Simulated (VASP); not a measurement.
# CoNO4 (C2/c) in VASP: single point with r2SCAN

Aim: the single point of CoNO4 with r2SCAN.

Program: VASP 6.6.1. These are calculated values, not measurements. Logs are shortened: lines on timing, memory, paths and dates and some standing lists are left out, and cuts for length are marked.

**1. The cell of the first run**

It takes space group C2/c (No. 15, monoclinic). The conventional cell has a = 10.084 Å, b = 5.412 Å, c = 4.607 Å, α = 90.00°, β = 112.27°, γ = 90.00°. O (site symmetry 1) has 2 Co at 1.74 to 1.99 Å and 1 N at 1.81 Å and 1 O at 2.13 Å within 2.3 Å. O (site symmetry 1) has 1 Co at 1.54 Å within 2.1 Å. Within 2.1 Å of Co (site symmetry 2) lie 6 O at 1.54 to 1.99 Å. Within 2.5 Å of N (site symmetry -1) lie 6 O at 1.81 to 2.47 Å.

**2. Single point, r2SCAN**

The input, POSCAR:

```
CoNO4
1.0
    0.0000000000      5.4120737800      0.0000000000
    5.0420327300     -2.7060368900      0.0000000000
    1.7458251700      0.0000000000     -4.2631143200
O Co N
8 2 2
Direct
    0.1888000000      0.1964000000      0.9680000000
    0.9924000000      0.8036000000      0.5320000000
    0.8112000000      0.8036000000      0.0320000000
    0.0076000000      0.1964000000      0.4680000000
    0.4782000000      0.2282000000      0.5312000000
    0.2500000000      0.7718000000      0.9688000000
    0.5218000000      0.7718000000      0.4688000000
    0.7500000000      0.2282000000      0.0312000000
    0.1880100000      0.0000000000      0.7500000000
    0.8119900000      0.0000000000      0.2500000000
    0.5000000000      0.5000000000      0.0000000000
    0.0000000000      0.5000000000      0.5000000000
```

The input, INCAR.step1:

```
PREC     = Accurate       # precision mode
ENCUT    = 520            # plane-wave cutoff, eV
ISMEAR   = 1              # smearing method
SIGMA    = 0.0333         # smearing width, eV
LREAL    = F              # projectors in reciprocal space
LASPH    = T              # aspherical terms in the spheres
NELM     = 100            # most SCF steps
NBANDS   = 50             # bands
GGA      = PE             # functional
ALGO     = Normal         # electronic algorithm
EDIFF    = 1E-4           # SCF threshold, eV
LWAVE    = T              # write WAVECAR
LCHARG   = F              # write CHGCAR
```

The input, INCAR.step2:

```
PREC     = Accurate       # precision mode
ENCUT    = 520            # plane-wave cutoff, eV
EDIFF    = 1E-6           # SCF threshold, eV
ISMEAR   = 1              # smearing method
SIGMA    = 0.0333         # smearing width, eV
LREAL    = F              # projectors in reciprocal space
LASPH    = T              # aspherical terms in the spheres
NELM     = 100            # most SCF steps
ALGO     = Normal         # electronic algorithm
ISIF     = 2              # what is computed and relaxed
LWAVE    = F              # write WAVECAR
LCHARG   = F              # write CHGCAR
METAGGA  = R2SCAN         # meta-GGA
LMIXTAU  = T            
NBANDS   = 50             # bands
ISTART   = 1
```

The input, KPOINTS:

```
Automatic mesh
0
Gamma
  5 5 5
```

Potentials or basis: VASP PAW PBE potentials, release 64 (O, Co, N).

Launch:

```
> cat potpaw_PBE.64/O/POTCAR potpaw_PBE.64/Co/POTCAR potpaw_PBE.64/N/POTCAR > POTCAR
> cp INCAR.step1 INCAR
> mpirun -np 1 vasp_std > vasp.out
> cp INCAR.step2 INCAR
> mpirun -np 1 vasp_std > vasp.out
```

OUTCAR:

```text
PREC = Accurate
   ENCUT = 520
   EDIFF = 1E-6
   ISMEAR = 1
   LREAL = F
   LASPH = T
   NELM = 100
   ISIF = 2
   METAGGA = R2SCAN
   ISTART = 1

 ion  position               nearest neighbor table
   1  0.189  0.196  0.968-   9 1.74  11 1.81  10 1.99
   2  0.992  0.804  0.532-   9 1.74  12 1.81  10 1.99
   3  0.811  0.804  0.032-  10 1.74  11 1.81   9 1.99
   4  0.008  0.196  0.468-  10 1.74  12 1.81   9 1.99
   5  0.478  0.228  0.531-   9 1.54
   6  0.250  0.772  0.969-   9 1.54
   7  0.522  0.772  0.469-  10 1.54
   8  0.750  0.228  0.031-  10 1.54
   9  0.188  0.000  0.750-   5 1.54   6 1.54   1 1.74   2 1.74   3 1.99   4 1.99  10 3.07  10 3.07

  10  0.812  0.000  0.250-   7 1.54   8 1.54   3 1.74   4 1.74   1 1.99   2 1.99   9 3.07   9 3.07

  11  0.500  0.500  0.000-   1 1.81   3 1.81
  12  0.000  0.500  0.500-   2 1.81   4 1.81

  LATTYP: Found a base centered monoclinic cell.
 ALAT       =    10.0840654600
 B/A-ratio  =     0.5366956216
 C/A-ratio  =     0.4568335621
 COS(beta)  =    -0.3789719721

  Lattice vectors:

 A1 = (  -5.0420327300,  -2.7060368900,   0.0000000000)
 A2 = (  -5.0420327300,   2.7060368900,   0.0000000000)
 A3 = (   1.7458251700,   0.0000000000,  -4.2631143200)

Analysis of symmetry for initial positions (statically):
=====================================================================
 Subroutine PRICEL returns:
 Original cell was already a primitive cell.

 Routine SETGRP: Setting up the symmetry group for a
 base centered monoclinic supercell.

 Subroutine GETGRP returns: Found  4 space group operations
 (whereof  2 operations were pure point group operations)
 out of a pool of  4 trial point group operations.

The static configuration has the point symmetry S_2 .
 The point group associated with its full space group is C_2h.

Analysis of symmetry for dynamics (positions and initial velocities):
=====================================================================
 Subroutine PRICEL returns:
 Original cell was already a primitive cell.

 Routine SETGRP: Setting up the symmetry group for a
 base centered monoclinic supercell.

 Subroutine GETGRP returns: Found  4 space group operations
 (whereof  2 operations were pure point group operations)
 out of a pool of  4 trial point group operations.

The dynamic configuration has the point symmetry S_2 .
 The point group associated with its full space group is C_2h.

 Subroutine INISYM returns: Found  4 space group operations
 (whereof  2 operations are pure point group operations),
 and found     1 'primitive' translations

----------------------------------------------------------------------------------------

                                     Primitive cell

  volume of cell :     116.3312

  direct lattice vectors                    reciprocal lattice vectors
     0.000000000  5.412073780  0.000000000     0.099166353  0.184772056  0.040610479
     5.042032730 -2.706036890  0.000000000     0.198332707  0.000000000  0.081220959
     1.745825170  0.000000000 -4.263114320     0.000000000  0.000000000 -0.234570299

  length of vectors
     5.412073780  5.722301084  4.606739544     0.213597494  0.214319170  0.234570299

  position of ions in fractional coordinates (direct lattice)
     0.188800000  0.196400000  0.968000000
     0.992400000  0.803600000  0.532000000
     0.811200000  0.803600000  0.032000000
     0.007600000  0.196400000  0.468000000
     0.478200000  0.228200000  0.531200000
     0.250000000  0.771800000  0.968800000
     0.521800000  0.771800000  0.468800000
     0.750000000  0.228200000  0.031200000
     0.188010000  0.000000000  0.750000000
     0.811990000  0.000000000  0.250000000
     0.500000000  0.500000000  0.000000000
     0.000000000  0.500000000  0.500000000

  ion indices of the primitive-cell ions
   primitive index   ion index
                 1           1
                 2           2
                 3           3
                 4           4
                 5           5
                 6           6
                 7           7
                 8           8
                 9           9
                10          10
                11          11
                12          12

----------------------------------------------------------------------------------------

 KPOINTS: Automatic mesh

Automatic generation of k-mesh.
 Grid dimensions read from file:
 generate k-points for:    5    5    5

 Generating k-lattice:

  Cartesian coordinates                     Fractional coordinates (reciprocal lattice)
     0.019833271  0.036954411  0.008122096     0.200000000  0.000000000  0.000000000
     0.039666541  0.000000000  0.016244192     0.000000000  0.200000000  0.000000000
     0.000000000  0.000000000 -0.046914060     0.000000000  0.000000000  0.200000000

  Length of vectors
     0.042719499  0.042863834  0.046914060

  Shift w.r.t. Gamma in fractional coordinates (k-lattice)
     0.000000000  0.000000000  0.000000000

 Subroutine IBZKPT returns following result:
 ===========================================

 Found     39 irreducible k-points:

 Following reciprocal coordinates:
            Coordinates               Weight
  0.000000  0.000000  0.000000      1.000000
  0.200000  0.000000  0.000000      4.000000
  0.400000  0.000000  0.000000      4.000000
  0.000000  0.200000  0.000000      2.000000
  0.200000  0.200000  0.000000      4.000000
  0.400000  0.200000  0.000000      4.000000
[... 16 lines left out ...]
  0.200000 -0.400000  0.200000      4.000000
  0.000000 -0.200000  0.200000      2.000000
 [... further k-points ...]
   k-points           NKPTS =     39   k-points in BZ     NKDIM =     39   number of bands    NBANDS=     50
   number of dos      NEDOS =    301   number of ions     NIONS =     12
   total plane-waves  NPLWV =  69120
   dimension x,y,z NGX =    40 NGY =   48 NGZ =   36
   dimension x,y,z NGXF=    80 NGYF=   96 NGZF=   72
   ions per type =               8   2   2
   NGX,Y,Z   is equivalent  to a cutoff of  12.29, 13.95, 12.99 a.u.
   NGXF,Y,Z  is equivalent  to a cutoff of  24.57, 27.89, 25.98 a.u.
 SYSTEM =  unknown system
   PREC   = accura    normal or accurate (medium, high low for compatibility)
   ISTART =      1    job   : 0-new  1-cont  2-samecut
   ICHARG =      0    charge: 1-file 2-atom 10-const
   ISPIN  =      1    spin polarized calculation?
   LNONCOLLINEAR =      F non collinear calculations
   LSORBIT =      F    spin-orbit coupling
   LASPH  =      T    aspherical Exc in radial PAW
   ENCUT  =  520.0 eV  38.22 Ry    6.18 a.u.  10.06 10.64  8.57*2*pi/ulx,y,z
   NELM   =    100;   NELMIN=  2; NELMDL=  0     # of ELM steps
   EDIFF  = 0.1E-05   stopping-criterion for ELM
   LREAL  =      F    real-space projection
   EDIFFG = 0.1E-04   stopping-criterion for IOM
   NSW    =      0    number of steps for IOM
   IBRION =     -1    ionic relax: 0-MD 1-quasi-New 2-CG
   NFREE  =      0    steps in history (QN), initial steepest desc. (CG)
   ISIF   =      2    stress and relaxation
   ISYM   =      2    0-nonsym 1-usesym 2-fastsym
   POTIM  = 0.5000    time-step for ionic-motion
   TEBEG  =    0.0;   TEEND  =   0.0 temperature during run
   PSTRESS=    0.0 pullay stress
   NELECT =      76.0000    total number of electrons
   NUPDOWN=      -1.0000    fix difference up-down
   EMIN   =  10.00;   EMAX   =-10.00  energy-range for DOS
   EFERMI =   0.00;   METHOD = LEGACY
   ISMEAR =     1;   SIGMA  =   0.03  broadening in eV -4-tet -1-fermi 0-gaus
   EFERMI_NEDOS =   21; number of points for ismear=-14 and -15
   IALGO  =     38    algorithm
   IMIX   =      4    mixing-type and parameters
     AMIX     =   0.40;   BMIX     =  1.00
     AMIX_MAG =   1.60;   BMIX_MAG =  1.00
  volume/ion in A,a.u.               =       9.69        65.42
  Fermi-wavevector in a.u.,A,eV,Ry     =   1.420520  2.684393 27.454871  2.017876
  Thomas-Fermi vector in A             =   2.541426
   LORBIT       =      0    0 simple, 1 ext, 2 COOP (PROOUT), +10 PAW based schemes
   METAGGA = R2SCAN    functional components
   LHFCALC =     F    Hartree Fock is set to
   AEXX    =    0.0000 exact exchange contribution
   IVDW    =     0    specifies the selected vdW correction
   LEPSILON=     F    determine dielectric tensor
   LRPA    =     F    only Hartree local field effects (RPA)
 non-spin polarized calculation
 Methfessel and Paxton  Order N= 1 SIGMA  =   0.03
  energy-cutoff  :      520.00
  volume of cell :      116.33
 maximum number of plane-waves:      3156
   NGX = 21   NGY = 21   NGZ = 17

 number of electron      75.9999989 magnetization

 Free energy of the ion-electron system (eV)
  ---------------------------------------------------
  ext. energy  EPLUGINS =         0.00000000
  ---------------------------------------------------
  free energy    TOTEN  =       -79.19945462 eV

  energy without entropy =      -79.19957102  energy(sigma->0) =      -79.19949342

 E-fermi :   2.2672     XC(G=0): -11.7569

 val. band max:        2.2664697631   @ k =   0.2000   0.4000   0.2000
 cond. band min:       2.2784246521   @ k =   0.0000   0.0000   0.2000
 fundamental gap:      0.0119548889
 Fermi energy:         2.2672100210

 k-point     1 :       0.0000    0.0000    0.0000
  band No.  band energies     occupation
      1     -19.2290      2.00000
      2     -17.4700      2.00000
      3     -17.0818      2.00000
      4     -16.9739      2.00000
      5     -16.9628      2.00000
      6     -16.7900      2.00000
[... 42 lines left out ...]
     49       7.4861      0.00000
     50       7.5424      0.00000
[... 1217 lines left out ...]
     49       7.1259      0.00000
     50       7.1513      0.00000

 [... further k-points ...]

------------------------ aborting loop because EDIFF is reached ----------------------------------------

  FORCE on cell =-STRESS in cart. coord.  units (eV):
  Direction    XX          YY          ZZ          XY          YZ          ZX
  --------------------------------------------------------------------------------------
  -------------------------------------------------------------------------------------
  Total        5.7035731     12.7561375     14.3807669      0.0000000      0.0000000      4.5841108
  in kB       78.5527237    175.6844922    198.0597746      0.0000000      0.0000000     63.1348768
  external PRESSURE =     150.7656635 kB  Pullay stress =       0.0000000 kB

 VOLUME and BASIS-vectors are now :
 -----------------------------------------------------------------------------
  energy-cutoff  :      520.00
  volume of cell :      116.33
      direct lattice vectors                 reciprocal lattice vectors
     0.000000000  5.412073780  0.000000000     0.099166353  0.184772056  0.040610479
     5.042032730 -2.706036890  0.000000000     0.198332707  0.000000000  0.081220959
     1.745825170  0.000000000 -4.263114320     0.000000000  0.000000000 -0.234570299

 POSITION                                       TOTAL-FORCE (eV/Angst)
 -----------------------------------------------------------------------------------
      2.68021      0.49033     -4.12669         3.481508      1.337632     -0.879433
      4.98056      3.19637     -2.26798        -3.481508      1.337632      0.879433
      4.10764      2.21570     -0.13642        -3.481508     -1.337632      0.879433
      1.80730     -0.49033     -1.99514         3.481508     -1.337632     -0.879433
      2.07797      1.97054     -2.26457         2.822381      3.186793      4.227789
      5.58280     -0.73550     -4.13011        -2.822381      3.186793     -4.227789
      4.70988      0.73550     -1.99855        -2.822381     -3.186793     -4.227789
      1.20506      3.44154     -0.13301         2.822381     -3.186793      4.227789
      1.30937      1.01752     -3.19734        -0.000000     -5.096734      0.000000
      0.43646      4.39455     -1.06578         0.000000      5.096734      0.000000
      2.52102      1.35302      0.00000         0.000000     -0.000000      0.000000
      3.39393     -1.35302     -2.13156         0.000000     -0.000000      0.000000
 -----------------------------------------------------------------------------------
    total drift:                                0.000000      0.000000      0.000000

  FREE ENERGIE OF THE ION-ELECTRON SYSTEM (eV)
  ---------------------------------------------------
  free  energy   TOTEN  =       -79.1994546245 eV

  energy  without entropy=      -79.1995710173  energy(sigma->0) =      -79.19949342
```

Run time: 19 min. Hardware: 1 thread of Intel Xeon Platinum 8259CL at 2.50GHz (Skylake/Cascade Lake), shared host; peak memory 0.38 GiB.

Results:

| Property | Result |
| --- | --- |
| Free energy | -79.1995 eV |
| Pressure | 15.1 GPa |
| Largest force | 6.000 eV/Å |
| Band gap on the k mesh | zero (bands 38 and 39 overlap by 0.28 eV) |

Forces on the atoms (eV/Å):
```
O    3.482  1.338 -0.879
O   -3.482  1.338  0.879
O   -3.482 -1.338  0.879
O    3.482 -1.338 -0.879
O    2.822  3.187  4.228
O   -2.822  3.187 -4.228
O   -2.822 -3.187 -4.228
O    2.822 -3.187  4.228
Co   0.000 -5.097  0.000
Co   0.000  5.097  0.000
N    0.000  0.000  0.000
N    0.000  0.000  0.000
```

Stress tensor (GPa, compression positive):
```
 7.86  0.00  6.31
 0.00 17.57  0.00
 6.31  0.00 19.81
```

Caveat: the stress differs along the axes, from 8 to 20 GPa; the PAW data sets were made with another functional, which shifts forces and pressure a little; the run has no spin polarisation; semilocal functionals often make such compounds metallic where correlation or magnetic order opens a gap, which also shifts bond lengths.
